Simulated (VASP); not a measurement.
A run of VASP 6.6.1:

The input INCAR:

```
SYSTEM = GaN
PREC = Accurate
ENCUT = 520
EDIFF = 1E-6
ISMEAR = 0
SIGMA = 0.05
LREAL = .False.
LASPH = .True.
NELM = 100
ALGO = Normal
ISIF = 2
LWAVE = .False.
LCHARG = .False.
NBANDS = 46
```

The input KPOINTS:

```
regular mesh
0
Gamma
  10 10 3
  0 0 0
```

POSCAR

```
GaN
1.0
   -3.1799996605      0.0000000000      0.0000000000
   -1.5899998302     -2.7539604900      0.0000000000
   -4.3726585331     -2.5245555812     10.3320000000
Ga N
4 4
Direct
   -0.4974260417     -0.4974260417      0.9062500000
   -0.0390760417     -0.0390760417      0.4062500000
    0.5234322917      0.5234322917      0.1562500000
    0.0650822917      0.0650822917      0.6562500000
    0.2473927083      0.2473927083      0.0937500000
   -0.2109572917     -0.2109572917      0.5937500000
    0.3515510417      0.3515510417      0.3437500000
   -0.1067989583     -0.1067989583      0.8437500000
```

Potentials or basis: VASP PAW LDA potentials, release 64 (Ga_d, N).

The run is started by

```console
$ cat potpaw_LDA.64/Ga_d/POTCAR potpaw_LDA.64/N/POTCAR > POTCAR
$ mpirun -np 1 vasp_std > vasp.out
```

Hardware: 1 thread of AMD EPYC 7R13, on a shared host.

Q: Estimate the wall time of this run.

A: Run time: 9.7 min on 1 thread of AMD EPYC 7R13 (shared host), peak memory 0.33 GiB. Counts: scf iterations 15, k points 86.
